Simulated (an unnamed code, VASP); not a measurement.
## One calculation of Ca, two programs

```
Ca
1.0
     0.00000    2.67145    2.67145
     2.67145    0.00000    2.67145
     2.67145    2.67145    0.00000
Ca
1
Cartesian
  0.0000 0.0000 0.0000
```

Alike in both runs: task single point; functional LDA; k mesh 10 × 10 × 10; occupations fermi-dirac, width 0.01 eV; no spin polarisation.

|  | VASP | unnamed code |
| --- | --- | --- |
| version | VASP 6.6.1 | unnamed code |
| potentials or method | VASP PAW LDA potentials, release 64 (Ca_sv), cutoff 520 eV | plane waves (420 eV) with PAW, scalar-relativistic |
| valence electrons in the cell | 10 | 10 |

```tsv
	VASP	unnamed code	unnamed code less VASP
pressure (GPa)	-0.1	-0.1	+0.01
```

LDA's correlation is that of Perdew and Zunger in VASP and of Perdew and Wang (1992) in the unnamed code.

Time and hardware:

- unnamed code: 0.32 s of wall time on 2 threads of an Intel Xeon 6975P-C (Granite Rapids), started by `dft run input.yaml --threads 2 --pin off --max-ram 5120MiB --backend cpu --events-out ev --progress --plain --runs-dir out`.

Each run was timed once on a shared host, so it is rough. A run may also have computed things that aren't shown. The unnamed code was a development build.
